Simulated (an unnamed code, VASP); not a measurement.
## LiNbO3: VASP beside the unnamed code

```
CELL_PARAMETERS angstrom
3.73896 0.00000 0.00000
0.00000 3.73896 0.00000
0.00000 0.00000 3.73896
ATOMIC_POSITIONS crystal
Li 0.50000 0.50000 0.50000
Nb 0.00000 0.00000 0.00000
O 0.00000 0.50000 0.50000
O 0.50000 0.00000 0.50000
O 0.50000 0.50000 0.00000
```

Alike in both runs: task relaxation of cell and atoms; functional PBE; k mesh 6 × 6 × 6; occupations gaussian, width 0.1 eV; no spin polarisation.

|  | VASP | unnamed code |
| --- | --- | --- |
| version | VASP 6.6.1 | unnamed code |
| potentials or method | VASP PAW PBE potentials, release 64 (Li_sv, Nb_sv, O), cutoff 600 eV | scalar-relativistic, plane waves, PAW |
| valence electrons in the cell | 34 | 34 |

The unnamed code gave:

| Item | Value |
| --- | --- |
| gap on the k mesh at the Fermi level, each at its own relaxed structure (eV) | none |
| relaxed volume (Å³/atom) | 8.18 |
| relaxed length of the cell vector where the two differ most in proportion (Å) | 3.445 |

Problem. Estimate VASP's values.

Solution. gap on the k mesh at the Fermi level, each at its own relaxed structure (eV): none; relaxed volume (Å³/atom): 8.18; relaxed length of the cell vector where the two differ most in proportion (Å): 3.446.

A gap of «none» marks a metal or a gap that the smearing closes.

Noted on VASP's run: the cutoff is under 1.25 times that of the potentials, so the pressure is a little rough; the volume moved by over 15 %.

Time and hardware:

|  | VASP | unnamed code |
| --- | --- | --- |
| wall time | not given | 8 s |
| run on | 1 core | 1 thread |
| processor | AMD EPYC 7R13 | Intel Xeon 6975P-C (Granite Rapids) |
| launch command | `mpirun -np 1 vasp_std > vasp.out` | `dft run input.yaml --threads 1 --pin off --max-ram 2560MiB --backend cpu --events-out ev --progress --plain --runs-dir out` |

Each time is that of a single run on a shared host, so it is rough. The unnamed code's time covers its whole relaxation, of 8 steps. The unnamed code was a development build. These times show the scale of the cost.
